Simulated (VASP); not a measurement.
Wanted: the native input for a VASP 6.6.1 run.

| Item | Value |
| --- | --- |
| Task | single point |
| Functional | LDA |
| Potentials or basis | VASP PAW LDA potentials, release 64 (Nb_sv, As) |
| Cutoff | 520 eV |
| k mesh | 15 × 15 × 15 |
| Occupations | fermi-dirac, width 0.08 eV |
| Spin | no spin polarisation |
| Dipole correction | no |
| Further INCAR settings | ALGO = Normal; EDIFF = 1e-07; NBANDS = 26 |

The structure of NbAs lies in POSCAR:

```
NbAs
1.0
   -1.7258500000      1.7258500000      5.9568000000
    1.7258500000     -1.7258500000      5.9568000000
    1.7258500000      1.7258500000     -5.9568000000
Nb As
2 2
Direct
    0.7500000000      0.7500000000      0.0000000000
    0.5000000000      0.0000000000      0.5000000000
    0.1660000000      0.1660000000      0.0000000000
    0.9160000000      0.4160000000      0.5000000000
```

This cell differs from its parent crystal: zz strain of +2 %.

One way to write it, as run:

INCAR

```
ALGO = Normal
EDIFF = 1E-7
ENCUT = 520
ISIF = 2
ISMEAR = -1
LASPH = True
LCHARG = False
LREAL = False
LWAVE = False
NBANDS = 26
NELM = 100
PREC = Accurate
SIGMA = 0.08
```

KPOINTS

```
k-points
0
Gamma
  15 15 15
```

Potentials or basis: VASP PAW LDA potentials, release 64 (Nb_sv, As).

The run is started by

```console
$ cat potpaw_LDA.64/Nb_sv/POTCAR potpaw_LDA.64/As/POTCAR > POTCAR
$ mpirun -np 1 vasp_std > vasp.out
```

Results of the run:

```yaml
Pressure: -8.1 GPa
Largest_force: 0.144 eV/Å
Band_gap_on_the_k_mesh: zero (bands 18 and 19 overlap by 0.09 eV)
```

Caveat: the cell differs from its parent crystal (zz strain of +2 %); the cell stands under tension.

Run time: 32 min on 1 thread of AMD EPYC 9755 128-Core Processor, on a shared host, peak memory 0.56 GiB.
